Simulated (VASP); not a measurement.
# Ir (Fm-3m) in VASP: single point with PBEsol

Aim: the single point of Ir with PBEsol.

All numbers are computed with VASP 6.6.1; they aren't measurements. Logs are shortened: lines on timing, memory, paths and dates and some standing lists are left out, and cuts for length are marked.

## Step 1: The cell of the first run

Symmetry: Fm-3m, No. 225, cubic system. The conventional cell has a = 3.830 Å, b = 3.830 Å, c = 3.830 Å, α = 90.00°, β = 90.00°, γ = 90.00°. Ir (site symmetry m-3m) has 12 Ir at 2.71 Å within 3.6 Å.

## Step 2: Single point, PBEsol

File INCAR:

```
ALGO = Normal
EDIFF = 1E-6
ENCUT = 500
GGA = PS
GGA_COMPAT = False
ISIF = 2
ISMEAR = 0
LASPH = True
LCHARG = True
LELF = True
LREAL = False
LVHAR = True
LWAVE = False
NBANDS = 10
NELM = 120
PREC = Accurate
SIGMA = 0.1
```

File KPOINTS:

```
k-points
0
Gamma
  18 18 18
```

File POSCAR:

```
Ir
1.0
    0.0000000000      1.9150345150      1.9150345150
    1.9150345150      0.0000000000      1.9150345150
    1.9150345150      1.9150345150      0.0000000000
Ir
1
Direct
    0.0000000000      0.0000000000      0.0000000000
```

Potentials or basis: VASP PAW PBE potentials, release 64 (Ir).

Started as:

```console
cat potpaw_PBE.64/Ir/POTCAR > POTCAR
mpirun -np 1 vasp_std > vasp.out
```

OUTCAR:

```text
EDIFF = 1E-6
   ENCUT = 500
   GGA = PS
   ISIF = 2
   ISMEAR = 0
   LASPH = True
   LREAL = False
   NELM = 120
   PREC = Accurate

 ion  position               nearest neighbor table
   1  0.000  0.000  0.000-

  LATTYP: Found a face centered cubic cell.
 ALAT       =     3.8300690300

  Lattice vectors:

 A1 = (   0.0000000000,   1.9150345150,   1.9150345150)
 A2 = (   1.9150345150,   0.0000000000,   1.9150345150)
 A3 = (   1.9150345150,   1.9150345150,   0.0000000000)

Analysis of symmetry for initial positions (statically):
=====================================================================
 Subroutine PRICEL returns:
 Original cell was already a primitive cell.

 Routine SETGRP: Setting up the symmetry group for a
 face centered cubic supercell.

 Subroutine GETGRP returns: Found 48 space group operations
 (whereof 48 operations were pure point group operations)
 out of a pool of 48 trial point group operations.

The static configuration has the point symmetry O_h .

Analysis of symmetry for dynamics (positions and initial velocities):
=====================================================================
 Subroutine PRICEL returns:
 Original cell was already a primitive cell.

 Routine SETGRP: Setting up the symmetry group for a
 face centered cubic supercell.

 Subroutine GETGRP returns: Found 48 space group operations
 (whereof 48 operations were pure point group operations)
 out of a pool of 48 trial point group operations.

The dynamic configuration has the point symmetry O_h .

 Subroutine INISYM returns: Found 48 space group operations
 (whereof 48 operations are pure point group operations),
 and found     1 'primitive' translations

----------------------------------------------------------------------------------------

                                     Primitive cell

  volume of cell :      14.0462

  direct lattice vectors                    reciprocal lattice vectors
     0.000000000  1.915034515  1.915034515    -0.261091900  0.261091900  0.261091900
     1.915034515  0.000000000  1.915034515     0.261091900 -0.261091900  0.261091900
     1.915034515  1.915034515  0.000000000     0.261091900  0.261091900 -0.261091900

  length of vectors
     2.708267784  2.708267784  2.708267784     0.452224436  0.452224436  0.452224436

  position of ions in fractional coordinates (direct lattice)
     0.000000000  0.000000000  0.000000000

  ion indices of the primitive-cell ions
   primitive index   ion index
                 1           1

----------------------------------------------------------------------------------------

 KPOINTS: k-points

Automatic generation of k-mesh.
 Grid dimensions read from file:
 generate k-points for:   18   18   18

 Generating k-lattice:

  Cartesian coordinates                     Fractional coordinates (reciprocal lattice)
    -0.014505106  0.014505106  0.014505106     0.055555556  0.000000000  0.000000000
     0.014505106 -0.014505106  0.014505106     0.000000000  0.055555556  0.000000000
     0.014505106  0.014505106 -0.014505106     0.000000000  0.000000000  0.055555556

  Length of vectors
     0.025123580  0.025123580  0.025123580

  Shift w.r.t. Gamma in fractional coordinates (k-lattice)
     0.000000000  0.000000000  0.000000000

 Subroutine IBZKPT returns following result:
 ===========================================

 Found    195 irreducible k-points:

 Following reciprocal coordinates:
            Coordinates               Weight
  0.000000  0.000000  0.000000      1.000000
  0.055556  0.000000  0.000000      8.000000
  0.111111  0.000000  0.000000      8.000000
  0.166667  0.000000  0.000000      8.000000
  0.222222  0.000000  0.000000      8.000000
  0.277778  0.000000  0.000000      8.000000
[... 16 lines left out ...]
 -0.277778  0.055556  0.000000     24.000000
 -0.222222  0.055556  0.000000     24.000000
 [... further k-points ...]
   k-points           NKPTS =    195   k-points in BZ     NKDIM =    195   number of bands    NBANDS=     10
   number of dos      NEDOS =    301   number of ions     NIONS =      1
   total plane-waves  NPLWV =   8000
   dimension x,y,z NGX =    20 NGY =   20 NGZ =   20
   dimension x,y,z NGXF=    40 NGYF=   40 NGZF=   40
   ions per type =               1
   NGX,Y,Z   is equivalent  to a cutoff of  12.28, 12.28, 12.28 a.u.
   NGXF,Y,Z  is equivalent  to a cutoff of  24.55, 24.55, 24.55 a.u.
 SYSTEM =  unknown system
   PREC   = accura    normal or accurate (medium, high low for compatibility)
   ISTART =      0    job   : 0-new  1-cont  2-samecut
   ICHARG =      2    charge: 1-file 2-atom 10-const
   ISPIN  =      1    spin polarized calculation?
   LNONCOLLINEAR =      F non collinear calculations
   LSORBIT =      F    spin-orbit coupling
   LASPH  =      T    aspherical Exc in radial PAW
   ENCUT  =  500.0 eV  36.75 Ry    6.06 a.u.   4.94  4.94  4.94*2*pi/ulx,y,z
   NELM   =    120;   NELMIN=  2; NELMDL= -5     # of ELM steps
   EDIFF  = 0.1E-05   stopping-criterion for ELM
   LREAL  =      F    real-space projection
   EDIFFG = 0.1E-04   stopping-criterion for IOM
   NSW    =      0    number of steps for IOM
   IBRION =     -1    ionic relax: 0-MD 1-quasi-New 2-CG
   NFREE  =      0    steps in history (QN), initial steepest desc. (CG)
   ISIF   =      2    stress and relaxation
   ISYM   =      2    0-nonsym 1-usesym 2-fastsym
   POTIM  = 0.5000    time-step for ionic-motion
   TEBEG  =    0.0;   TEEND  =   0.0 temperature during run
   PSTRESS=    0.0 pullay stress
   NELECT =       9.0000    total number of electrons
   NUPDOWN=      -1.0000    fix difference up-down
   EMIN   =  10.00;   EMAX   =-10.00  energy-range for DOS
   EFERMI =   0.00;   METHOD = LEGACY
   ISMEAR =     0;   SIGMA  =   0.10  broadening in eV -4-tet -1-fermi 0-gaus
   EFERMI_NEDOS =   21; number of points for ismear=-14 and -15
   IALGO  =     38    algorithm
   IMIX   =      4    mixing-type and parameters
     AMIX     =   0.40;   BMIX     =  1.00
     AMIX_MAG =   1.60;   BMIX_MAG =  1.00
  volume/ion in A,a.u.               =      14.05        94.79
  Fermi-wavevector in a.u.,A,eV,Ry     =   1.411353  2.667071 27.101690  1.991918
  Thomas-Fermi vector in A             =   2.533213
   LORBIT       =      0    0 simple, 1 ext, 2 COOP (PROOUT), +10 PAW based schemes
   GGA     = PS    functional components
   LHFCALC =     F    Hartree Fock is set to
   AEXX    =    0.0000 exact exchange contribution
   IVDW    =     0    specifies the selected vdW correction
   LEPSILON=     F    determine dielectric tensor
   LRPA    =     F    only Hartree local field effects (RPA)
 non-spin polarized calculation
 Gauss-broadening in eV      SIGMA  =   0.10
  energy-cutoff  :      500.00
  volume of cell :       14.05
 maximum number of plane-waves:       368
   NGX =  9   NGY =  9   NGZ =  9

 number of electron       9.0000000 magnetization

 Free energy of the ion-electron system (eV)
  ---------------------------------------------------
  ext. energy  EPLUGINS =         0.00000000
  ---------------------------------------------------
  free energy    TOTEN  =        -9.82322308 eV

  energy without entropy =       -9.81819947  energy(sigma->0) =       -9.82071127

 E-fermi :  10.4087     XC(G=0): -14.1437

 val. band max:       10.4015690608   @ k =   0.5000   0.2222   0.1111
 cond. band min:      10.4183576705   @ k =   0.3333   0.1111   0.0556
 fundamental gap:      0.0167886097
 Fermi energy:        10.4087085249

 k-point     1 :       0.0000    0.0000    0.0000
  band No.  band energies     occupation
      1      -0.8975      2.00000
      2       6.4249      2.00000
      3       6.4249      2.00000
      4       6.4249      2.00000
      5       9.1719      2.00000
      6       9.1719      2.00000
      7      24.6753      0.00000
      8      30.2920      0.00000
      9      30.2920      0.00000
     10      30.2920      0.00000

 k-point     2 :       0.0556    0.0000    0.0000
  band No.  band energies     occupation
      1      -0.7588      2.00000
      2       6.3496      2.00000
      3       6.4858      2.00000
      4       6.4858      2.00000
      5       9.1318      2.00000
      6       9.1318      2.00000
      7      24.9172      0.00000
      8      29.5386      0.00000
      9      30.5213      0.00000
     10      30.5213      0.00000

 k-point     3 :       0.1111    0.0000    0.0000
  band No.  band energies     occupation
      1      -0.3568      2.00000
      2       6.1563      2.00000
      3       6.6453      2.00000
      4       6.6453      2.00000
      5       9.0443      2.00000
      6       9.0443      2.00000
      7      25.5815      0.00000
      8      28.0732      0.00000
      9      31.1879      0.00000
     10      31.1879      0.00000

 k-point     4 :       0.1667    0.0000    0.0000
  band No.  band energies     occupation
      1       0.2591      2.00000
      2       5.9371      2.00000
      3       6.8249      2.00000
      4       6.8249      2.00000
      5       9.0094      2.00000
      6       9.0094      2.00000
      7      26.2659      0.00000
      8      26.7238      0.00000
      9      32.2286      0.00000
     10      32.2286      0.00000
[... 222 lines left out ...]
 k-point    22 :      -0.3333    0.0556    0.0000
  band No.  band energies     occupation
      1       2.2011      2.00000
      2       6.5235      2.00000
      3       6.6667      2.00000
      4       6.9290      2.00000
      5       9.9938      2.00000
      6      10.9091      0.00000
      7      21.1200      0.00000
      8      25.7082      0.00000
      9      31.1560      0.00000
     10      33.2377      0.00000

 k-point    23 :      -0.2778    0.0556    0.0000
  band No.  band energies     occupation
      1       1.9131      2.00000
      2       6.0897      2.00000
      3       6.7407      2.00000
      4       6.8508      2.00000
      5       9.3607      2.00000
      6      10.2913      1.90321
      7      22.9157      0.00000
      8      26.7287      0.00000
      9      32.2146      0.00000
     10      34.2141      0.00000

 k-point    24 :      -0.2222    0.0556    0.0000
  band No.  band energies     occupation
      1       1.3357      2.00000
      2       5.7448      2.00000
      3       6.8899      2.00000
      4       6.9838      2.00000
      5       8.8706      2.00000
      6       9.7446      2.00000
      7      24.5326      0.00000
      8      27.3646      0.00000
      9      32.4852      0.00000
     10      33.7091      0.00000

 [... further k-points ...]

------------------------ aborting loop because EDIFF is reached ----------------------------------------

  FORCE on cell =-STRESS in cart. coord.  units (eV):
  Direction    XX          YY          ZZ          XY          YZ          ZX
  --------------------------------------------------------------------------------------
  -------------------------------------------------------------------------------------
  Total        0.0897015      0.0897015      0.0897015      0.0000000      0.0000000     -0.0000000
  in kB       10.2317668     10.2317668     10.2317668      0.0000000      0.0000000     -0.0000000
  external PRESSURE =      10.2317668 kB  Pullay stress =       0.0000000 kB

 VOLUME and BASIS-vectors are now :
 -----------------------------------------------------------------------------
  energy-cutoff  :      500.00
  volume of cell :       14.05
      direct lattice vectors                 reciprocal lattice vectors
     0.000000000  1.915034515  1.915034515    -0.261091900  0.261091900  0.261091900
     1.915034515  0.000000000  1.915034515     0.261091900 -0.261091900  0.261091900
     1.915034515  1.915034515  0.000000000     0.261091900  0.261091900 -0.261091900

 POSITION                                       TOTAL-FORCE (eV/Angst)
 -----------------------------------------------------------------------------------
      0.00000      0.00000      0.00000         0.000000      0.000000      0.000000
 -----------------------------------------------------------------------------------
    total drift:                                0.000000      0.000000      0.000000

  FREE ENERGIE OF THE ION-ELECTRON SYSTEM (eV)
  ---------------------------------------------------
  free  energy   TOTEN  =        -9.8232230788 eV

  energy  without entropy=       -9.8181994670  energy(sigma->0) =       -9.82071127
```

It took 20 s on 1 thread of Intel Xeon (Emerald Rapids), shared host; peak memory 0.15 GiB.

Results:

* Free energy: -9.8232 eV
* Pressure: 1.0 GPa
* Band gap on the k mesh: zero (an odd number of electrons rules out a gap without spin polarisation)

Caveat: the PAW data sets were made with another functional, which shifts forces and pressure a little; spin-orbit coupling is left out, which moves the levels of the heavy elements.
